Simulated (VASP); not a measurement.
Wanted: the native input for a VASP 6.6.1 run.

* Task: single point
* Functional: r2SCAN
* Potentials or basis: VASP PAW PBE potentials, release 64 (Fe)
* Cutoff: 520 eV
* k mesh: 6 × 6 × 2
* Occupations: gaussian, width 0.1 eV
* Spin: collinear spin, ferromagnetic start
* Starting moments: [4.0, 4.0, 4.0] μB
* Dipole correction: no
* Further INCAR settings: ALGO = Normal; EDIFF = 1e-07; NBANDS = 23

Crystal: Fe.

```xyz
3
Lattice="2.8478 -1.6453 0.0062 2.8478 1.6453 0.0062 -1.9031 0.0000 8.1115" Properties=species:S:1:pos:R:3 pbc="T T T"
Fe   -0.9516    0.0000    4.0558
Fe    0.9483    0.0000    1.3585
Fe    2.8442    0.0000    6.7655
```

These files were run (other wordings do the same):

POSCAR

```
Fe
1.0
    2.8478054386     -1.6452582032      0.0062100319
    2.8478054386      1.6452582032      0.0062100319
   -1.9031257512      0.0000000000      8.1115153632
Fe
3
Direct
    0.0000000000      0.0000000000      0.5000000000
    0.2223469420      0.2223469420      0.1671327970
    0.7776530580      0.7776530580      0.8328672030
```

INCAR.step1

```
SYSTEM = Fe
  PREC = Accurate
  ENCUT = 520
  ISMEAR = 0
  SIGMA = 0.1
  LREAL = .FALSE.
  LASPH = .TRUE.
  NELM = 150
  ISPIN = 2
  MAGMOM = 4 4 4
  LMAXMIX = 4
  NBANDS = 23
  GGA = PE
  ALGO = Normal
  EDIFF = 1E-4
  LWAVE = .TRUE.
  LCHARG = .FALSE.
```

INCAR.step2

```
SYSTEM = Fe
  PREC = Accurate
  ENCUT = 520
  EDIFF = 1E-7
  ISMEAR = 0
  SIGMA = 0.1
  LREAL = .FALSE.
  LASPH = .TRUE.
  NELM = 150
  ALGO = Normal
  ISIF = 2
  LWAVE = .FALSE.
  LCHARG = .FALSE.
  ISPIN = 2
  MAGMOM = 4 4 4
  LORBIT = 11
  LMAXMIX = 4
  METAGGA = R2SCAN
  LMIXTAU = .TRUE.
  NBANDS = 23
  ISTART = 1
```

KPOINTS

```
regular mesh
0
G
  6 6 2
  0 0 0
```

Potentials or basis: VASP PAW PBE potentials, release 64 (Fe).

The run is started by

```console
$ cat potpaw_PBE.64/Fe/POTCAR > POTCAR
$ cp INCAR.step1 INCAR
$ mpirun -np 1 vasp_std > vasp.out
$ cp INCAR.step2 INCAR
$ mpirun -np 1 vasp_std > vasp.out
```

Results of the run:

```json
{"Pressure": "-22.1 GPa", "Largest force": "0.003 eV/Å", "Net moment": "10.11 μB per cell", "Site moments": "Fe +3.47, +3.46 (each value once) μB", "Valence electrons inside the program's atomic spheres": "Fe 6.41"}
```

Caveat: the k points lie up to 0.39 Å⁻¹ apart; the PAW data sets were made with another functional, which shifts forces and pressure a little.

Wall time 11 min on 1 thread of Intel(R) Xeon(R) Platinum 8488C (Sapphire Rapids), with other jobs on the host, peak memory 0.28 GiB.
